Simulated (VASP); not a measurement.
Input of a VASP 6.6.1 run:

Contents of INCAR:

```
SYSTEM = SrTe
PREC = Accurate ; ENCUT = 500
EDIFF = 1E-6 ; ISMEAR = 0
SIGMA = 0.02 ; LREAL = .FALSE.
LASPH = .TRUE. ; NELM = 120
ALGO = Normal ; ISIF = 2
LWAVE = .FALSE. ; LCHARG = .FALSE.
GGA = PS ; NBANDS = 15
GGA_COMPAT = .FALSE.
```

The input KPOINTS:

```
Automatic mesh
0
G
  6 6 6
  0 0 0
```

POSCAR

```
SrTe
1.0
    0.0000000000      3.4388043546      3.4388043546
    3.4388043546      0.0000000000      3.4388043546
    3.4388043546      3.4388043546      0.0000000000
Sr Te
1 1
Direct
    0.0000000000      0.0000000000      0.0000000000
    0.7500000000      0.7500000000      0.7500000000
```

Potentials or basis: VASP PAW PBE potentials, release 64 (Sr_sv, Te).

Launch:

```bash
$ cat potpaw_PBE.64/Sr_sv/POTCAR potpaw_PBE.64/Te/POTCAR > POTCAR
$ mpirun -np 1 vasp_std > vasp.out
```

Problem. Predict the pressure.

Solution. 7.2 GPa.

Problem. What does it give for the band gap on the k mesh?

Solution. 2.83 eV.

Caveat: the cell differs from its parent crystal (Be replaced by Sr, lengths x 1.254, strained); the cell stands under pressure; the PAW data sets were made with another functional, which shifts forces and pressure a little; spin-orbit coupling is left out, which moves the levels of the heavy elements. A k mesh can miss the band edges.

Time and hardware: the PBEsol single point behind this (2 atoms in its input) took 19 s of wall time on one MPI rank of AMD EPYC 7R13 (Zen 3). The host was shared with other jobs.
